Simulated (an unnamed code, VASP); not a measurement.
One calculation of CoPtO2, two programs

INCAR

```
PREC = Accurate
ENCUT = 520
EDIFF = 1E-6
ISMEAR = 0
SIGMA = 0.15
LREAL = False
LASPH = True
NELM = 60
ALGO = Normal
ISIF = 2
LWAVE = False
LCHARG = False
GGA = PS
NBANDS = 24
```

The input KPOINTS:

```
Automatic mesh
0
Gamma
  18 18 18
```

POSCAR

```
CoPtO2
1.0
    1.4472443081      0.8355668909      6.0758393641
   -1.4472443081      0.8355668909      6.0758393641
    0.0000000000     -1.6711337818      6.0758393641
Co Pt O
1 1 2
Direct
    0.5000000000      0.5000000000      0.5000000000
    0.0000000000      0.0000000000      0.0000000000
    0.8877632707      0.8877632707      0.8877632707
    0.1122367293      0.1122367293      0.1122367293
```

Input for the unnamed code:

```yaml
crystal:
  lattice:
    - [1.4472443081, 0.8355668909, 6.0758393641]
    - [-1.4472443081, 0.8355668909, 6.0758393641]
    - [0.0, -1.6711337818, 6.0758393641]
  atoms:
    - { symbol: Co, position: [0.5, 0.5, 0.5] }
    - { symbol: Pt, position: [0.0, 0.0, 0.0] }
    - { symbol: O, position: [0.8877632707, 0.8877632707, 0.8877632707] }
    - { symbol: O, position: [0.1122367293, 0.1122367293, 0.1122367293] }
basis:
  ecutwfc: 420
kpoints:
  mp_grid: { grid: [18, 18, 18] }
hamiltonian:
  xc: pbesol
scf:
  occupations: { method: gaussian, width: 0.15 }
output:
  forces: true
  stress: true
  eigenvalues: true
```

Change from the starting cell: strain +0.030 along x and y, +0.030 along z, atoms carried along.

Alike in both runs: task single point; functional PBEsol; k mesh 18 × 18 × 18; occupations gaussian, width 0.15 eV; no spin polarisation.

|  | VASP | unnamed code |
| --- | --- | --- |
| version | VASP 6.6.1 | unnamed code |
| potentials or method | VASP PAW PBE potentials, release 64 (Co, Pt, O) | scalar-relativistic, plane waves, PAW |
| plane-wave cutoff (eV) | 520 | 420 |
| valence electrons in the cell | 31 | 47 |

VASP gave:

* gap on the k mesh at the Fermi level (eV): none
* pressure (GPa): -19.6
* traceless stress, the component that is largest in VASP (GPa): -3.75
* rms of the force components (eV/Å): 0.060

Question: What did the unnamed code give for the same quantities?

Answer: gap on the k mesh at the Fermi level (eV): none; pressure (GPa): -19.7; traceless stress, the component that is largest in VASP (GPa): -4.08; rms of the force components (eV/Å): 0.063.

VASP's potentials were made for PBE, not for PBEsol. Atom by atom the forces differ by 0.003 eV/Å (rms over components). A gap of «none» marks a metal or a gap that the smearing closes. VASP's potentials hold 31 valence electrons a cell and the unnamed code's 47, so a difference there can come from the potentials and not from the codes.

Spin-orbit coupling is off throughout.

Run times:

- unnamed code: 8.7 s of wall time on 2 threads of an Intel Xeon 6975P-C (Granite Rapids), started by `dft run input.yaml --threads 2 --pin off --max-ram 5120MiB --backend cpu --events-out ev --progress --plain --runs-dir out`.

Each run was timed once on a host shared with other jobs, which can slow it. A run may also have computed things that aren't shown. The unnamed code was a development build.
